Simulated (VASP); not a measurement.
# Co2WCl6 (Fm-3m) in VASP: settings compared

Co2WCl6 is run at these levels: PBEsol, PBEsol+D3(BJ); tasks: single point.

All numbers are computed with VASP 6.6.1; they aren't measurements. Logs are shortened: lines on timing, memory, paths and dates and some standing lists are left out, and cuts for length are marked.

### 1 The cell of the first run

The structure is cubic, space group Fm-3m (No. 225). Conventional cell: a = 9.176 Å, b = 9.176 Å, c = 9.176 Å, α = 90.00°, β = 90.00°, γ = 90.00°. W (site symmetry m-3m) has 6 Cl at 2.17 Å within 2.9 Å. Within 4.3 Å of Co (site symmetry -43m) lie 12 Cl at 3.25 Å and 4 W at 3.97 Å. Within 2.9 Å of Cl (site symmetry 4mm) lie 1 W at 2.17 Å.

### 2 Single point, PBEsol

The input, INCAR:

```
PREC     = Accurate       # precision mode
ENCUT    = 520            # plane-wave cutoff, eV
EDIFF    = 1E-7           # SCF threshold, eV
ISMEAR   = -1             # smearing method
SIGMA    = 0.1            # smearing width, eV
LREAL    = False          # projectors in reciprocal space
LASPH    = True           # aspherical terms in the spheres
NELM     = 80             # most SCF steps
ALGO     = Normal         # electronic algorithm
ISIF     = 2              # what is computed and relaxed
LWAVE    = False          # write WAVECAR
LCHARG   = True           # write CHGCAR
GGA      = PS             # functional
LELF     = True           # ELF
LVHAR    = True         
NBANDS   = 47             # bands
```

The input, KPOINTS:

```
regular mesh
0
Gamma
  4 4 4
```

The input, POSCAR:

```
Co2WCl6
1.0
    0.0000000000      4.5879510000      4.5879510000
    4.5879510000      0.0000000000      4.5879510000
    4.5879510000      4.5879510000      0.0000000000
W Co Cl
1 2 6
Direct
    0.0000000000      0.0000000000      0.0000000000
    0.2500000000      0.2500000000      0.2500000000
    0.7500000000      0.7500000000      0.7500000000
    0.2370000000      0.7630000000      0.7630000000
    0.7630000000      0.2370000000      0.7630000000
    0.7630000000      0.2370000000      0.2370000000
    0.2370000000      0.7630000000      0.2370000000
    0.7630000000      0.7630000000      0.2370000000
    0.2370000000      0.2370000000      0.7630000000
```

Potentials or basis: VASP PAW PBE potentials, release 64 (W_sv, Co, Cl).

Started as:

```console
$ cat potpaw_PBE.64/W_sv/POTCAR potpaw_PBE.64/Co/POTCAR potpaw_PBE.64/Cl/POTCAR > POTCAR
$ mpirun -np 1 vasp_std > vasp.out
```

OUTCAR:

```text
PREC = Accurate
   ENCUT = 520
   EDIFF = 1E-7
   ISMEAR = -1
   LREAL = False
   LASPH = True
   NELM = 80
   ISIF = 2
   GGA = PS

 ion  position               nearest neighbor table
   1  0.000  0.000  0.000-   4 2.17   5 2.17   6 2.17   7 2.17   8 2.17   9 2.17
   2  0.250  0.250  0.250-
   3  0.750  0.750  0.750-
   4  0.237  0.763  0.763-   1 2.17
   5  0.763  0.237  0.763-   1 2.17
   6  0.763  0.237  0.237-   1 2.17
   7  0.237  0.763  0.237-   1 2.17
   8  0.763  0.763  0.237-   1 2.17
   9  0.237  0.237  0.763-   1 2.17

  LATTYP: Found a face centered cubic cell.
 ALAT       =     9.1759020000

  Lattice vectors:

 A1 = (   0.0000000000,   4.5879510000,   4.5879510000)
 A2 = (   4.5879510000,   0.0000000000,   4.5879510000)
 A3 = (   4.5879510000,   4.5879510000,   0.0000000000)

Analysis of symmetry for initial positions (statically):
=====================================================================
 Subroutine PRICEL returns:
 Original cell was already a primitive cell.

 Routine SETGRP: Setting up the symmetry group for a
 face centered cubic supercell.

 Subroutine GETGRP returns: Found 48 space group operations
 (whereof 48 operations were pure point group operations)
 out of a pool of 48 trial point group operations.

The static configuration has the point symmetry O_h .

Analysis of symmetry for dynamics (positions and initial velocities):
=====================================================================
 Subroutine PRICEL returns:
 Original cell was already a primitive cell.

 Routine SETGRP: Setting up the symmetry group for a
 face centered cubic supercell.

 Subroutine GETGRP returns: Found 48 space group operations
 (whereof 48 operations were pure point group operations)
 out of a pool of 48 trial point group operations.

The dynamic configuration has the point symmetry O_h .

 Subroutine INISYM returns: Found 48 space group operations
 (whereof 48 operations are pure point group operations),
 and found     1 'primitive' translations

----------------------------------------------------------------------------------------

                                     Primitive cell

  volume of cell :     193.1463

  direct lattice vectors                    reciprocal lattice vectors
     0.000000000  4.587951000  4.587951000    -0.108981112  0.108981112  0.108981112
     4.587951000  0.000000000  4.587951000     0.108981112 -0.108981112  0.108981112
     4.587951000  4.587951000  0.000000000     0.108981112  0.108981112 -0.108981112

  length of vectors
     6.488342528  6.488342528  6.488342528     0.188760822  0.188760822  0.188760822

  position of ions in fractional coordinates (direct lattice)
     0.000000000  0.000000000  0.000000000
     0.250000000  0.250000000  0.250000000
     0.750000000  0.750000000  0.750000000
     0.237000000  0.763000000  0.763000000
     0.763000000  0.237000000  0.763000000
     0.763000000  0.237000000  0.237000000
     0.237000000  0.763000000  0.237000000
     0.763000000  0.763000000  0.237000000
     0.237000000  0.237000000  0.763000000

  ion indices of the primitive-cell ions
   primitive index   ion index
                 1           1
                 2           2
                 3           3
                 4           4
                 5           5
                 6           6
                 7           7
                 8           8
                 9           9

----------------------------------------------------------------------------------------

 KPOINTS: regular mesh

Automatic generation of k-mesh.
 Grid dimensions read from file:
 generate k-points for:    4    4    4

 Generating k-lattice:

  Cartesian coordinates                     Fractional coordinates (reciprocal lattice)
    -0.027245278  0.027245278  0.027245278     0.250000000  0.000000000  0.000000000
     0.027245278 -0.027245278  0.027245278     0.000000000  0.250000000  0.000000000
     0.027245278  0.027245278 -0.027245278     0.000000000  0.000000000  0.250000000

  Length of vectors
     0.047190206  0.047190206  0.047190206

  Shift w.r.t. Gamma in fractional coordinates (k-lattice)
     0.000000000  0.000000000  0.000000000

 Subroutine IBZKPT returns following result:
 ===========================================

 Found      8 irreducible k-points:

 Following reciprocal coordinates:
            Coordinates               Weight
  0.000000  0.000000  0.000000      1.000000
  0.250000  0.000000  0.000000      8.000000
  0.500000  0.000000  0.000000      4.000000
  0.250000  0.250000  0.000000      6.000000
  0.500000  0.250000  0.000000     24.000000
 -0.250000  0.250000  0.000000     12.000000
  0.500000  0.500000  0.000000      3.000000
 -0.250000  0.500000  0.250000      6.000000
   k-points           NKPTS =      8   k-points in BZ     NKDIM =      8   number of bands    NBANDS=     47
   number of dos      NEDOS =    301   number of ions     NIONS =      9
   total plane-waves  NPLWV = 110592
   dimension x,y,z NGX =    48 NGY =   48 NGZ =   48
   dimension x,y,z NGXF=    96 NGYF=   96 NGZF=   96
   ions per type =               1   2   6
   NGX,Y,Z   is equivalent  to a cutoff of  12.30, 12.30, 12.30 a.u.
   NGXF,Y,Z  is equivalent  to a cutoff of  24.60, 24.60, 24.60 a.u.
 SYSTEM =  unknown system
   PREC   = accura    normal or accurate (medium, high low for compatibility)
   ISTART =      0    job   : 0-new  1-cont  2-samecut
   ICHARG =      2    charge: 1-file 2-atom 10-const
   ISPIN  =      1    spin polarized calculation?
   LNONCOLLINEAR =      F non collinear calculations
   LSORBIT =      F    spin-orbit coupling
   LASPH  =      T    aspherical Exc in radial PAW
   ENCUT  =  520.0 eV  38.22 Ry    6.18 a.u.  12.06 12.06 12.06*2*pi/ulx,y,z
   NELM   =     80;   NELMIN=  2; NELMDL= -5     # of ELM steps
   EDIFF  = 0.1E-06   stopping-criterion for ELM
   LREAL  =      F    real-space projection
   EDIFFG = 0.1E-05   stopping-criterion for IOM
   NSW    =      0    number of steps for IOM
   IBRION =     -1    ionic relax: 0-MD 1-quasi-New 2-CG
   NFREE  =      0    steps in history (QN), initial steepest desc. (CG)
   ISIF   =      2    stress and relaxation
   ISYM   =      2    0-nonsym 1-usesym 2-fastsym
   POTIM  = 0.5000    time-step for ionic-motion
   TEBEG  =    0.0;   TEEND  =   0.0 temperature during run
   PSTRESS=    0.0 pullay stress
   NELECT =      74.0000    total number of electrons
   NUPDOWN=      -1.0000    fix difference up-down
   EMIN   =  10.00;   EMAX   =-10.00  energy-range for DOS
   EFERMI =   0.00;   METHOD = LEGACY
   ISMEAR =    -1;   SIGMA  =   0.10  broadening in eV -4-tet -1-fermi 0-gaus
   EFERMI_NEDOS =   21; number of points for ismear=-14 and -15
   IALGO  =     38    algorithm
   IMIX   =      4    mixing-type and parameters
     AMIX     =   0.40;   BMIX     =  1.00
     AMIX_MAG =   1.60;   BMIX_MAG =  1.00
  volume/ion in A,a.u.               =      21.46       144.82
  Fermi-wavevector in a.u.,A,eV,Ry     =   1.189022  2.246926 19.235561  1.413774
  Thomas-Fermi vector in A             =   2.325139
   LORBIT       =      0    0 simple, 1 ext, 2 COOP (PROOUT), +10 PAW based schemes
   GGA     = PS    functional components
   LHFCALC =     F    Hartree Fock is set to
   AEXX    =    0.0000 exact exchange contribution
   IVDW    =     0    specifies the selected vdW correction
   LEPSILON=     F    determine dielectric tensor
   LRPA    =     F    only Hartree local field effects (RPA)
 non-spin polarized calculation
  energy-cutoff  :      520.00
  volume of cell :      193.15
 maximum number of plane-waves:      5218
   NGX = 25   NGY = 25   NGZ = 25

 number of electron      73.9999993 magnetization

 Free energy of the ion-electron system (eV)
  ---------------------------------------------------
  ext. energy  EPLUGINS =         0.00000000
  ---------------------------------------------------
  free energy    TOTEN  =       -36.47031307 eV

  energy without entropy =      -35.59195833  energy(sigma->0) =      -36.03113570

 E-fermi :   4.3543     XC(G=0):  -9.6846

 val. band max:        4.3290988124   @ k =   0.5000   0.5000   0.0000
 cond. band min:       4.3939586934   @ k =   0.0000   0.0000   0.0000
 fundamental gap:      0.0648598810
 Fermi energy:         4.3543020987

 k-point     1 :       0.0000    0.0000    0.0000
  band No.  band energies     occupation
      1     -70.7117      2.00000
      2     -35.1831      2.00000
      3     -35.1831      2.00000
      4     -35.1831      2.00000
      5     -13.1759      2.00000
      6     -11.9061      2.00000
[... 39 lines left out ...]
     46       9.9285      0.00000
     47      10.7421      0.00000

 k-point     2 :       0.2500    0.0000    0.0000
  band No.  band energies     occupation
      1     -70.7117      2.00000
      2     -35.1831      2.00000
      3     -35.1831      2.00000
      4     -35.1830      2.00000
      5     -13.0836      2.00000
      6     -11.9622      2.00000
[... 39 lines left out ...]
     46       9.8288      0.00000
     47      10.2505      0.00000

 k-point     3 :       0.5000    0.0000    0.0000
  band No.  band energies     occupation
      1     -70.7117      2.00000
      2     -35.1831      2.00000
      3     -35.1830      2.00000
      4     -35.1830      2.00000
      5     -12.9679      2.00000
      6     -12.0041      2.00000
[... 239 lines left out ...]
     46       8.7427      0.00000
     47       9.6784      0.00000

 k-point     8 :      -0.2500    0.5000    0.2500
  band No.  band energies     occupation
      1     -70.7117      2.00000
      2     -35.1831      2.00000
      3     -35.1831      2.00000
      4     -35.1831      2.00000
      5     -12.9016      2.00000
      6     -12.1792      2.00000
[... 39 lines left out ...]
     46       8.8269      0.00000
     47       9.1096      0.00000

------------------------ aborting loop because EDIFF is reached ----------------------------------------

  FORCE on cell =-STRESS in cart. coord.  units (eV):
  Direction    XX          YY          ZZ          XY          YZ          ZX
  --------------------------------------------------------------------------------------
  -------------------------------------------------------------------------------------
  Total       11.8190225     11.8190225     11.8190225      0.0000000      0.0000000      0.0000000
  in kB       98.0405713     98.0405713     98.0405713      0.0000000      0.0000000      0.0000000
  external PRESSURE =      98.0405713 kB  Pullay stress =       0.0000000 kB

 VOLUME and BASIS-vectors are now :
 -----------------------------------------------------------------------------
  energy-cutoff  :      520.00
  volume of cell :      193.15
      direct lattice vectors                 reciprocal lattice vectors
     0.000000000  4.587951000  4.587951000    -0.108981112  0.108981112  0.108981112
     4.587951000  0.000000000  4.587951000     0.108981112 -0.108981112  0.108981112
     4.587951000  4.587951000  0.000000000     0.108981112  0.108981112 -0.108981112

 POSITION                                       TOTAL-FORCE (eV/Angst)
 -----------------------------------------------------------------------------------
      0.00000      0.00000      0.00000         0.000000      0.000000     -0.000000
      2.29398      2.29398      2.29398         0.000000     -0.000000     -0.000000
      6.88193      6.88193      6.88193        -0.000000     -0.000000     -0.000000
      7.00121      4.58795      4.58795        -3.567246      0.000000     -0.000000
      4.58795      7.00121      4.58795         0.000000     -3.567246     -0.000000
      2.17469      4.58795      4.58795         3.567246      0.000000     -0.000000
      4.58795      2.17469      4.58795         0.000000      3.567246     -0.000000
      4.58795      4.58795      7.00121         0.000000      0.000000     -3.567246
      4.58795      4.58795      2.17469         0.000000      0.000000      3.567246
 -----------------------------------------------------------------------------------
    total drift:                                0.000000      0.000000      0.000000

  FREE ENERGIE OF THE ION-ELECTRON SYSTEM (eV)
  ---------------------------------------------------
  free  energy   TOTEN  =       -36.4703130683 eV

  energy  without entropy=      -35.5919583336  energy(sigma->0) =      -36.03113570
```

Wall time 100 s (1 thread of Intel Xeon Platinum 8375C at 2.90GHz (Ice Lake), shared host); peak memory 0.35 GiB.

Results:

| Item | Value |
| --- | --- |
| Free energy | -36.4703 eV |
| Pressure | 9.8 GPa |
| Largest force | 3.567 eV/Å |
| Band gap on the k mesh | zero (band 37 reaches 4.29 eV, above the bottom of band 38 at 4.17 eV) |

Forces in eV/Å, atoms in the order of the input:
```
W    0.000  0.000  0.000
Co   0.000  0.000  0.000
Co   0.000  0.000  0.000
Cl  -3.567  0.000  0.000
Cl   0.000 -3.567  0.000
Cl   3.567  0.000  0.000
Cl   0.000  3.567  0.000
Cl   0.000  0.000 -3.567
Cl   0.000  0.000  3.567
```

Levels at points of the mesh, in eV from the Fermi level:
```tsv
k point	band 36	band 37	band 38	band 39	band 40	band 41	band 42	band 43
(0.00, 0.00, 0.00)	-0.26	-0.26	-0.18	-0.18	-0.14	0.04	0.04	0.04
(0.50, 0.00, 0.00)	-0.09	-0.09	-0.06	-0.06	0.57	0.57	1.40	1.85
(0.50, 0.50, 0.00)	-0.09	-0.08	-0.03	-0.03	1.06	1.06	1.89	2.17
```

Caveat: the PAW data sets were made with another functional, which shifts forces and pressure a little; spin-orbit coupling is left out, which moves the levels of the heavy elements; the run has no spin polarisation; semilocal functionals often make such compounds metallic where correlation or magnetic order opens a gap, which also shifts bond lengths. Spin polarisation is off, so any magnetic state and its effect on volume and gap are missing.

### 3 Single point, PBEsol+D3(BJ)

The input, INCAR:

```
SYSTEM = Co2WCl6
PREC = Accurate
ENCUT = 520
EDIFF = 1E-7
ISMEAR = -1
SIGMA = 0.1
LREAL = .FALSE.
LASPH = .TRUE.
NELM = 100
ALGO = Normal
ISIF = 2
LWAVE = .FALSE.
LCHARG = .FALSE.
GGA = PS
IVDW = 12
NELECT = 73.0
NBANDS = 47
```

The input, KPOINTS:

```
Automatic mesh
0
G
  4 4 4
  0 0 0
```

POSCAR is that of step 2.

Potentials or basis: VASP PAW PBE potentials, release 64 (W_sv, Co, Cl).

Started as:

```console
$ cat potpaw_PBE.64/W_sv/POTCAR potpaw_PBE.64/Co/POTCAR potpaw_PBE.64/Cl/POTCAR > POTCAR
$ mpirun -np 1 vasp_std > vasp.out
```

It took 1.9 min on 1 thread of Intel Xeon Platinum 8375C at 2.90GHz (Ice Lake), shared host; peak memory 0.36 GiB.

It converged, with:

```
Free energy                : -43.3405 eV
Largest force              : 3.571 eV/Å
Dispersion energy per atom : -0.300 eV
```

Forces on the atoms (eV/Å):
```
W    0.000  0.000  0.000
Co   0.000  0.000  0.000
Co   0.000  0.000  0.000
Cl  -3.571  0.000  0.000
Cl   0.000 -3.571  0.000
Cl   3.571  0.000  0.000
Cl   0.000  3.571  0.000
Cl   0.000  0.000 -3.571
Cl   0.000  0.000  3.571
```

Levels at points of the mesh, in eV from the Fermi level:
| k point | band 34 | band 35 | band 36 | band 37 | band 38 | band 39 | band 40 | band 41 | band 42 | band 43 |
| --- | --- | --- | --- | --- | --- | --- | --- | --- | --- | --- |
| (0.00, 0.00, 0.00) | -0.24 | -0.24 | -0.24 | -0.17 | -0.17 | 0.06 | 0.15 | 0.15 | 0.15 | 0.27 |
| (0.50, 0.00, 0.00) | -0.23 | -0.11 | -0.08 | -0.08 | -0.04 | -0.04 | 0.73 | 0.73 | 1.77 | 2.18 |
| (0.50, 0.50, 0.00) | -0.08 | -0.06 | -0.06 | -0.01 | -0.01 | 0.00 | 1.23 | 1.23 | 2.27 | 2.52 |

Caveat: the cell carries a net charge on a neutralising background, which shifts energy and pressure; the cell is charged against a uniform background, so pressure and absolute levels hang on convention; the PAW data sets were made with another functional, which shifts forces and pressure a little; spin-orbit coupling is left out, which moves the levels of the heavy elements; an odd number of electrons without spin polarisation forces a metal; a magnetic or distorted state may lie lower; the run has no spin polarisation; semilocal functionals often make such compounds metallic where correlation or magnetic order opens a gap, which also shifts bond lengths; pairwise dispersion overbinds metals, which lowers pressure and volume. Spin polarisation is off, so any magnetic state and its effect on volume and gap are missing.
